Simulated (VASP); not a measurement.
# AlGa3As4 (Amm2) in VASP: single point with PBE0

Aim: the single point of AlGa3As4 with PBE0.

All numbers are computed with VASP 6.6.1; they aren't measurements. Logs are shortened: lines on timing, memory, paths and dates and some standing lists are left out, and cuts for length are marked.

## Step 1: The cell of the first run

The structure is orthorhombic, space group Amm2 (No. 38). The conventional cell has a = 4.012 Å, b = 8.021 Å, c = 11.329 Å, α = 90.00°, β = 90.00°, γ = 90.00°. Al (site symmetry mm2) has 4 As at 2.45 Å within 3.2 Å. Ga (site symmetry m) has 4 As at 2.45 to 2.46 Å within 3.2 Å. Ga (site symmetry mm2) has 4 As at 2.45 to 2.46 Å within 3.2 Å. Within 3.2 Å of As (site symmetry mm2) lie 2 Al at 2.45 Å and 2 Ga at 2.45 Å. As (site symmetry m) has 1 Al at 2.45 Å and 3 Ga at 2.45 to 2.46 Å within 3.2 Å. Within 3.2 Å of As (site symmetry mm2) lie 4 Ga at 2.46 Å.

## Step 2: Single point, PBE0

File POSCAR:

```
AlGa3As4
1.0
    4.0123053743      0.0000000000      0.0000000000
    0.0000000000      4.0103010711      5.6646705986
    0.0000000000     -4.0103010711      5.6646705986
Al Ga As
1 3 4
Direct
    0.0000000000      0.0004024272      0.0004024272
    0.5000000000      0.0003885069      0.4996264072
    0.5000000000      0.4996264072      0.0003885069
    0.0000000000      0.4996897300      0.4996897300
    0.5000000000      0.1246902150      0.1246902150
    0.0000000000      0.1247619215      0.6254947796
    0.0000000000      0.6254947796      0.1247619215
    0.5000000000      0.6249460126      0.6249460126
```

File INCAR.step1:

```
PREC = Accurate ; ENCUT = 520
EDIFF = 1E-5 ; ISMEAR = 0
SIGMA = 0.01 ; LREAL = False
LASPH = True ; NELM = 80
ALGO = Normal ; ISIF = 2
LWAVE = True ; LCHARG = False
NBANDS = 41 ; GGA = PE
KPAR = 4
```

File INCAR.step2:

```
PREC = Accurate ; ENCUT = 520
EDIFF = 1E-7 ; ISMEAR = 0
SIGMA = 0.01 ; LREAL = False
LASPH = True ; NELM = 80
ALGO = Normal ; ISIF = 2
LWAVE = False ; LCHARG = False
GGA = PE ; LHFCALC = True
AEXX = 0.25 ; PRECFOCK = Fast
NBANDS = 41 ; ISTART = 1
KPAR = 4
```

File KPOINTS:

```
Automatic mesh
0
Gamma
  4 2 2
```

Potentials or basis: VASP PAW PBE potentials, release 64 (Al, Ga_d, As).

Run with:

```
$ cat potpaw_PBE.64/Al/POTCAR potpaw_PBE.64/Ga_d/POTCAR potpaw_PBE.64/As/POTCAR > POTCAR
$ cp INCAR.step1 INCAR
$ mpirun -np 4 vasp_std > vasp.out
$ cp INCAR.step2 INCAR
$ mpirun -np 4 vasp_std > vasp.out
```

OUTCAR:

```text
PREC = Accurate
   ENCUT = 520
   EDIFF = 1E-7
   ISMEAR = 0
   LREAL = False
   LASPH = True
   NELM = 80
   ISIF = 2
   GGA = PE
   LHFCALC = True
   AEXX = 0.25
   PRECFOCK = Fast
   ISTART = 1

 ion  position               nearest neighbor table
   1  0.000  0.000  0.000-   5 2.45   5 2.45   7 2.45   6 2.45
   2  0.500  0.000  0.500-   5 2.45   6 2.46   6 2.46   8 2.46
   3  0.500  0.500  0.000-   5 2.45   7 2.46   7 2.46   8 2.46
   4  0.000  0.500  0.500-   6 2.45   7 2.45   8 2.46   8 2.46
   5  0.500  0.125  0.125-   1 2.45   1 2.45   3 2.45   2 2.45
   6  0.000  0.125  0.625-   1 2.45   4 2.45   2 2.46   2 2.46
   7  0.000  0.625  0.125-   1 2.45   4 2.45   3 2.46   3 2.46
   8  0.500  0.625  0.625-   4 2.46   4 2.46   2 2.46   3 2.46

  LATTYP: Found a base centered orthorhombic cell.
 ALAT       =     8.0206021422
 B/A-ratio  =     1.4125300066
 C/A-ratio  =     0.5002498944

  Lattice vectors:

 A1 = (   0.0000000000,   4.0103010711,  -5.6646705986)
 A2 = (   0.0000000000,   4.0103010711,   5.6646705986)
 A3 = (   4.0123053743,   0.0000000000,   0.0000000000)

Analysis of symmetry for initial positions (statically):
=====================================================================
 Subroutine PRICEL returns:
 Original cell was already a primitive cell.

 Routine SETGRP: Setting up the symmetry group for a
 base centered orthorhombic supercell.

 Subroutine GETGRP returns: Found  4 space group operations
 (whereof  4 operations were pure point group operations)
 out of a pool of  8 trial point group operations.

The static configuration has the point symmetry C_2v.

Analysis of symmetry for dynamics (positions and initial velocities):
=====================================================================
 Subroutine PRICEL returns:
 Original cell was already a primitive cell.

 Routine SETGRP: Setting up the symmetry group for a
 base centered orthorhombic supercell.

 Subroutine GETGRP returns: Found  4 space group operations
 (whereof  4 operations were pure point group operations)
 out of a pool of  8 trial point group operations.

The dynamic configuration has the point symmetry C_2v.

 Subroutine INISYM returns: Found  4 space group operations
[... 102 lines left out ...]
   TEBEG  =    0.0;   TEEND  =   0.0 temperature during run
   PSTRESS=    0.0 pullay stress
   NELECT =      62.0000    total number of electrons
   NUPDOWN=      -1.0000    fix difference up-down
   EMIN   =  10.00;   EMAX   =-10.00  energy-range for DOS
   EFERMI =   0.00;   METHOD = LEGACY
   ISMEAR =     0;   SIGMA  =   0.01  broadening in eV -4-tet -1-fermi 0-gaus
   EFERMI_NEDOS =   21; number of points for ismear=-14 and -15
   IALGO  =     38    algorithm
   IMIX   =      1    mixing-type and parameters
     AMIX     =   0.40;   BMIX     =  1.00
     AMIX_MAG =   1.60;   BMIX_MAG =  1.00
  volume/ion in A,a.u.               =      22.79       153.77
  Fermi-wavevector in a.u.,A,eV,Ry     =   1.142738  2.159463 17.767185  1.305851
  Thomas-Fermi vector in A             =   2.279436
   LORBIT       =      0    0 simple, 1 ext, 2 COOP (PROOUT), +10 PAW based schemes
   GGA     = PE    functional components
   LHFCALC =     T    Hartree Fock is set to
   PRECFOCK=fast      Normal, Fast or Accurate (Low or Medium for compatibility)
   ENCUT4O =  -1.0   cutoff for four orbital integrals eV
   NKREDX  =     1    reduce k-point grid by
   NKREDY  =     1    reduce k-point grid by
   NKREDZ  =     1    reduce k-point grid by
   AEXX    =    0.2500 exact exchange contribution
   HFSCREEN=    0.0000 screening length (either q_TF or 0.3 A-1)
   HFSCREENC=   0.0000 screening length for correlation (either q_TF or 0.3 A-1)
   ENCUTFOCK=  -1.0 apply spherical cutoff to Coloumb kernel
   IVDW    =     0    specifies the selected vdW correction
   LEPSILON=     F    determine dielectric tensor
   LRPA    =     F    only Hartree local field effects (RPA)
 non-spin polarized calculation
 Gauss-broadening in eV      SIGMA  =   0.01
  energy-cutoff  :      520.00
  volume of cell :      182.30
 maximum number of plane-waves:      4925
 NGX is ok and might be reduce to    30
  NGX = 16; NGY = 28; NGZ = 28

 number of electron      62.0000006 magnetization

 Free energy of the ion-electron system (eV)
  ---------------------------------------------------
  ext. energy  EPLUGINS =         0.00000000
  ---------------------------------------------------
  free energy    TOTEN  =       -43.95260918 eV

  energy without entropy =      -43.95260918  energy(sigma->0) =      -43.95260918

 E-fermi :   3.1574     XC(G=0):  -7.4485

 val. band max:        3.0581842169   @ k =   0.0000   0.0000   0.0000
 cond. band min:       5.3483218902   @ k =   0.0000   0.0000   0.0000
 fundamental gap:      2.2901376733
 Fermi energy:         3.1573755501

 k-point     1 :       0.0000    0.0000    0.0000
  band No.  band energies     occupation
      1     -14.3157      2.00000
      2     -14.2888      2.00000
      3     -14.2793      2.00000
      4     -14.2465      2.00000
      5     -14.2438      2.00000
      6     -14.2371      2.00000
[... 385 lines left out ...]
     40       9.3211      0.00000
     41       9.3693      0.00000

------------------------ aborting loop because EDIFF is reached ----------------------------------------

  FORCE on cell =-STRESS in cart. coord.  units (eV):
  Direction    XX          YY          ZZ          XY          YZ          ZX
  --------------------------------------------------------------------------------------
  -------------------------------------------------------------------------------------
  Total        0.4514602      0.2254830     -0.5122871      0.0000000      0.0000000      0.0000000
  in kB        3.9678427      1.9817496     -4.5024445      0.0000000      0.0000000      0.0000000
  external PRESSURE =       0.4823826 kB  Pullay stress =       0.0000000 kB

 VOLUME and BASIS-vectors are now :
 -----------------------------------------------------------------------------
  energy-cutoff  :      520.00
  volume of cell :      182.30
      direct lattice vectors                 reciprocal lattice vectors
     4.012305374  0.000000000  0.000000000     0.249233273  0.000000000  0.000000000
     0.000000000  4.010301071  5.664670599     0.000000000  0.124678918  0.088266386
     0.000000000 -4.010301071  5.664670599     0.000000000 -0.124678918  0.088266386

 POSITION                                       TOTAL-FORCE (eV/Angst)
 -----------------------------------------------------------------------------------
      0.00000      0.00000      0.00456         0.000000      0.000000     -0.047037
      2.00615     -2.00209      2.83242         0.000000     -0.016531     -0.045152
      2.00615      2.00209      2.83242         0.000000      0.016531     -0.045152
      0.00000      0.00000      5.66116         0.000000      0.000000     -0.040627
      2.00615      0.00000      1.41266         0.000000      0.000000      0.000766
      0.00000     -2.00809      4.24996         0.000000     -0.010700      0.062555
      0.00000      2.00809      4.24996         0.000000      0.010700      0.062555
      2.00615      0.00000      7.08023         0.000000      0.000000      0.052091
 -----------------------------------------------------------------------------------
    total drift:                               -0.000005     -0.000003     -0.000603

  FREE ENERGIE OF THE ION-ELECTRON SYSTEM (eV)
  ---------------------------------------------------
  free  energy   TOTEN  =       -43.9526091819 eV

  energy  without entropy=      -43.9526091819  energy(sigma->0) =      -43.95260918
```

OUTCAR.step1:

```text
PREC = Accurate
   ENCUT = 520
   EDIFF = 1E-5
   ISMEAR = 0
   LREAL = False
[... 625 lines left out ...]
      2.00615      0.00000      1.41266         0.000000      0.000000     -0.048973
      0.00000     -2.00809      4.24996         0.000000     -0.048873      0.099540
      0.00000      2.00809      4.24996         0.000000      0.048873      0.099540
      2.00615      0.00000      7.08023         0.000000      0.000000      0.067532
 -----------------------------------------------------------------------------------
    total drift:                                0.000000      0.000000     -0.000418

  FREE ENERGIE OF THE ION-ELECTRON SYSTEM (eV)
  ---------------------------------------------------
  free  energy   TOTEN  =       -33.8229496225 eV

  energy  without entropy=      -33.8229496225  energy(sigma->0) =      -33.82294962
```

OSZICAR.step1:

```text
N       E                     dE             d eps       ncg     rms          rms(c)
DAV:   1     0.509144625299E+03    0.50914E+03   -0.27128E+04   794   0.194E+03
DAV:   2     0.443632432765E+02   -0.46478E+03   -0.44057E+03   818   0.523E+02
DAV:   3    -0.301135212937E+02   -0.74477E+02   -0.71596E+02   865   0.151E+02
DAV:   4    -0.344650750451E+02   -0.43516E+01   -0.43170E+01   920   0.376E+01
DAV:   5    -0.345700080422E+02   -0.10493E+00   -0.10479E+00   970   0.587E+00    0.600E+00
DAV:   6    -0.339043023581E+02    0.66571E+00   -0.11171E+00  1043   0.113E+01    0.344E+00
DAV:   7    -0.338171342637E+02    0.87168E-01   -0.67834E-01   881   0.342E+00    0.119E+00
DAV:   8    -0.338212007883E+02   -0.40665E-02   -0.94935E-02   906   0.313E+00    0.276E-01
DAV:   9    -0.338222530489E+02   -0.10523E-02   -0.10993E-02  1000   0.134E+00    0.990E-02
DAV:  10    -0.338226393771E+02   -0.38633E-03   -0.15479E-03  1021   0.391E-01    0.509E-02
DAV:  11    -0.338229359441E+02   -0.29657E-03   -0.39242E-04   880   0.173E-01    0.124E-02
DAV:  12    -0.338229467457E+02   -0.10802E-04   -0.30021E-05   856   0.783E-02    0.794E-03
DAV:  13    -0.338229496225E+02   -0.28768E-05   -0.93716E-06   592   0.362E-02
   1 F= -.33822950E+02 E0= -.33822950E+02  d E =-.897978E-49
```

Run time: 15 min. Hardware: 4 MPI ranks of Oxide Virtual Turin-like, shared host; peak memory 0.32 GiB.

Results:

```
Free energy            : -43.9526 eV
Pressure               : 0.0 GPa
Largest force          : 0.063 eV/Å
Band gap on the k mesh : 2.29 eV
```

Forces in eV/Å, atoms in the order of the input:
```
Al   0.000  0.000 -0.047
Ga   0.000 -0.017 -0.045
Ga   0.000  0.017 -0.045
Ga   0.000  0.000 -0.041
As   0.000  0.000  0.001
As   0.000 -0.011  0.063
As   0.000  0.011  0.063
As   0.000  0.000  0.052
```

Levels at points of the mesh, in eV from the valence-band top:
```tsv
k point	band 27	band 28	band 29	band 30	band 31	band 32	band 33	band 34	band 35	band 36
(0.00, 0.00, 0.00)	-1.13	-1.12	-0.03	0.00	0.00	2.29	2.52	2.80	2.87	3.51
(0.50, 0.00, 0.00)	-3.49	-3.46	-3.46	-1.27	-1.22	4.39	4.45	6.06	6.06	6.46
(0.00, 0.50, 0.00)	-2.09	-0.77	-0.75	-0.60	-0.58	3.07	3.28	3.70	3.85	6.20
(0.50, 0.50, 0.00)	-3.25	-2.14	-2.08	-2.06	-2.05	3.47	3.71	3.74	3.94	6.32
(0.00, 0.50, 0.50)	-1.80	-1.69	-1.68	-1.26	-1.22	3.43	3.61	4.37	4.49	4.93
(0.50, 0.50, 0.50)	-2.76	-1.20	-1.16	-1.13	-1.11	2.49	2.78	2.80	2.82	2.97
```

Caveat: the k points lie up to 0.48 Å⁻¹ apart; the PAW data sets were made with another functional, which shifts forces and pressure a little. A k mesh can miss the band edges.
